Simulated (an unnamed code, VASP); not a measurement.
# Li in VASP and in the unnamed code

The input POSCAR:

```
Li
1.0
   -1.7546500000      1.7546500000      1.7546500000
    1.7546500000     -1.7546500000      1.7546500000
    1.7546500000      1.7546500000     -1.7546500000
Li
1
Direct
    0.0000000000      0.0000000000      0.0000000000
```

Contents of INCAR.step1:

```
ALGO = Normal
EDIFF = 1E-5
ENCUT = 600
GGA = PE
ISMEAR = -1
LASPH = T
LCHARG = F
LREAL = F
LWAVE = T
NBANDS = 8
NELM = 80
PREC = Accurate
SIGMA = 0.05
```

INCAR.step2

```
AEXX = 1.0
AGGAC = 0.0
ALDAC = 0.0
ALGO = Normal
EDIFF = 1E-6
EDIFFG = -0.01
ENCUT = 600
GGA = PE
IBRION = 2
ISIF = 3
ISMEAR = -1
ISTART = 1
LASPH = T
LCHARG = F
LHFCALC = T
LREAL = F
LWAVE = F
NELM = 80
NSW = 60
PREC = Accurate
PRECFOCK = Normal
SIGMA = 0.05
```

The input KPOINTS:

```
k-points
0
Gamma
  6 6 6
```

Contents of input.yaml:

```yaml
crystal:
  lattice:
    - [-1.75465, 1.75465, 1.75465]
    - [1.75465, -1.75465, 1.75465]
    - [1.75465, 1.75465, -1.75465]
  atoms:
    - { symbol: Li, position: [0.0, 0.0, 0.0] }
hamiltonian:
  xc: hf
  pseudopotentials: { kind: paw }
kpoints:
  mp_grid: { grid: [6, 6, 6] }
scf:
  occupations: { method: fermi_dirac, width: 0.05 }
output:
  forces: true
  stress: true
relax:
  f_tol: 0.01
  max_steps: 40
  cell: { stress_tol: 0.05 }
```

Alike in both runs: task relaxation of cell and atoms; functional HF; k mesh 6 × 6 × 6; occupations fermi-dirac, width 0.05 eV; no spin polarisation.

|  | VASP | unnamed code |
| --- | --- | --- |
| version | VASP 6.6.1 | unnamed code |
| potentials or method | VASP PAW PBE potentials, release 64 (Li_sv) | unnamed-code PAW |
| plane-wave cutoff (eV) | 600 | 420 |
| valence electrons in the cell | 3 | 3 |

The unnamed code gave:

| Item | Value |
| --- | --- |
| gap on the k mesh at the Fermi level, each at its own relaxed structure (eV) | none |
| relaxed volume (Å³/atom) | 25.84 |
| relaxed length of the cell vector where the two differ most in proportion (Å) | 3.226 |

Estimate VASP's values.

gap on the k mesh at the Fermi level, each at its own relaxed structure (eV): none; relaxed volume (Å³/atom): 24.89; relaxed length of the cell vector where the two differ most in proportion (Å): 3.186.

VASP's potentials were made for PBE, not for HF. A gap of «none» marks a metal or a gap that the smearing closes.

The k mesh is coarse, so the values compare programs but aren't converged. Noted on VASP's run: the cutoff is under 1.25 times that of the potentials, so the pressure is a little rough; the volume moved by over 15 %. Noted on the unnamed code's run: the potentials were made for another functional, which shifts forces and pressure; the volume moved by over 15 %; the plane-wave basis is chosen anew once the cell has moved, so the energies of steps on either side of that aren't comparable.

Cost of the runs:

|  | VASP | unnamed code |
| --- | --- | --- |
| wall time | not given | 20 s |
| run on | 1 core | 2 threads |
| processor | Intel Xeon 8259CL | Intel Xeon at 2.7 GHz |
| launch command | `mpirun -np 1 vasp_std > vasp.out` | `dft run input.yaml --threads 2 --pin off --max-ram 5632MiB --backend cpu --events-out ev --progress --plain --runs-dir out` |

Each time is that of a single run on a host shared with other jobs, which can slow it. The unnamed code's time covers its whole relaxation, of 5 steps. The unnamed code was a development build. These times show the scale of the cost.
